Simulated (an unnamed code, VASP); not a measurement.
# GaN: VASP beside the unnamed code

File POSCAR:

```
GaN
1.0
    4.5070012150      0.0000000000      0.0000000000
    0.0000000000     -4.5070012150      0.0000000000
    0.0000000000      0.0000000000     -4.5070012150
Ga N
4 4
Direct
   -0.0448315734      0.5457825765      0.4929099998
    0.5606605187      0.0022892481      0.5766078746
    0.5513117104      0.5155025047     -0.0151358256
    0.0023884803     -0.0368149468      0.0349037068
    0.7820876845      0.7403326541      0.7568788718
    0.2547877790      0.2096666956      0.7120160387
    0.1628860678      0.7817895357      0.2232052748
    0.7307093328      0.2414517322      0.2186140590
```

Contents of INCAR.step1:

```
ALGO = Normal ; EDIFF = 1E-4
ENCUT = 520 ; GGA = PE
ISMEAR = 0 ; LASPH = T
LCHARG = F ; LREAL = F
LWAVE = T ; NBANDS = 46
NELM = 100 ; PREC = Accurate
SIGMA = 0.05
```

File INCAR.step2:

```
ALGO = Normal ; EDIFF = 1E-6
ENCUT = 520 ; ISIF = 2
ISMEAR = 0 ; ISTART = 1
LASPH = T ; LCHARG = F
LMIXTAU = T ; LREAL = F
LWAVE = F ; METAGGA = R2SCAN
NBANDS = 46 ; NELM = 100
PREC = Accurate ; SIGMA = 0.05
```

File KPOINTS:

```
k-points
0
Gamma
  6 6 6
```

Input for the unnamed code:

```yaml
crystal:
  lattice:
    - [4.507001215, 0.0, 0.0]
    - [0.0, -4.507001215, 0.0]
    - [0.0, 0.0, -4.507001215]
  atoms:
    - { symbol: Ga, position: [-0.0448315734, 0.5457825765, 0.4929099998] }
    - { symbol: Ga, position: [0.5606605187, 0.0022892481, 0.5766078746] }
    - { symbol: Ga, position: [0.5513117104, 0.5155025047, -0.0151358256] }
    - { symbol: Ga, position: [0.0023884803, -0.0368149468, 0.0349037068] }
    - { symbol: "N", position: [0.7820876845, 0.7403326541, 0.7568788718] }
    - { symbol: "N", position: [0.254787779, 0.2096666956, 0.7120160387] }
    - { symbol: "N", position: [0.1628860678, 0.7817895357, 0.2232052748] }
    - { symbol: "N", position: [0.7307093328, 0.2414517322, 0.218614059] }
basis:
  ecutwfc: 500
kpoints:
  mp_grid: { grid: [6, 6, 6] }
hamiltonian:
  xc: r2scan
scf:
  occupations: { method: gaussian, width: 0.05 }
output:
  forces: true
  stress: true
  eigenvalues: true
```

Change from the starting cell: all atoms moved at random (sigma 0.22 Å a component).

Alike in both runs: task single point; functional r2SCAN; k mesh 6 × 6 × 6; occupations gaussian, width 0.05 eV; no spin polarisation.

|  | VASP | unnamed code |
| --- | --- | --- |
| version | VASP 6.6.1 | unnamed code |
| potentials or method | VASP PAW PBE potentials, release 64 (Ga_d, N), cutoff 520 eV | scalar-relativistic, plane waves, PAW |
| valence electrons in the cell | 72 | 72 |

```csv
,VASP,unnamed code,unnamed code less VASP
gap on the k mesh at the Fermi level (eV),0.85,0.87,+0.012
least direct gap on the mesh (eV),0.85,0.87,+0.012
rms of the force components (eV/Å),9.548,9.575,+0.0263
```

VASP's potentials were made for PBE, not for r2SCAN. Atom by atom the forces differ by 0.071 eV/Å (rms over components).

How long it took:

- unnamed code: 112 s of wall time on 2 threads of an Arm Neoverse N1, started by `dft run input.yaml --threads 2 --pin off --max-ram 5120MiB --backend cpu --events-out ev --progress --plain --runs-dir out`.

Each run was timed once on a shared host, so it is rough. A time includes anything else that the run computed. The unnamed code was a development build.
